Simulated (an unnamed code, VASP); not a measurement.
Fe2Ge: VASP beside the unnamed code

```
Ge Fe
1.0
     4.07864    0.00000    0.00000
    -2.03932    3.53220    0.00000
     0.00000    0.00000    2.57285
Ge Fe
1 2
Direct
  0.00000 0.00000 0.00000
  0.33333 0.66667 0.50000
  0.66667 0.33333 0.50000
```

Change from the starting cell: volume scaled by 0.94.

Alike in both runs: task single point; functional PBEsol; k mesh 7 × 7 × 10; occupations fermi-dirac, width 0.05 eV; collinear spin.

```csv
,VASP,unnamed code
version,VASP 6.6.1,unnamed code
potentials or method,"VASP PAW PBE potentials, release 64 (Ge_d, Fe), cutoff 520 eV","all-electron LAPW, scalar-relativistic"
```

The unnamed code gave:

| Item | Value |
| --- | --- |
| gap on the k mesh at the Fermi level (eV) | none |
| pressure (GPa) | -0.7 |
| traceless stress, the component that is largest in VASP (GPa) | 1.56 |
| net moment per atom (μB) | 1.51 |
| size of the moment on the site where the two differ most (μB) | 2.24 |

Task: Which values does VASP return?

Result: gap on the k mesh at the Fermi level (eV): none; pressure (GPa): -0.5; traceless stress, the component that is largest in VASP (GPa): 1.75; net moment per atom (μB): 1.51; size of the moment on the site where the two differ most (μB): 2.23.

VASP's potentials were made for PBE, not for PBEsol. Site moments also hang on the region over which each program counts them. A gap of «none» marks a metal or a gap that the smearing closes. The unnamed code ran all-electron here, and VASP with PAW potentials.

Time and hardware:

- unnamed code: 26 s of wall time on 4 threads of an Intel Xeon Platinum 8259CL (Skylake/Cascade Lake), started by `dft run input.yaml --threads 4 --pin off --max-ram 12288MiB --backend cpu --events-out ev --progress --plain --runs-dir out`.

Each run was timed once on a host shared with other jobs, which can slow it. A time includes anything else that the run computed. The unnamed code was a development build. These times show the scale of the cost.
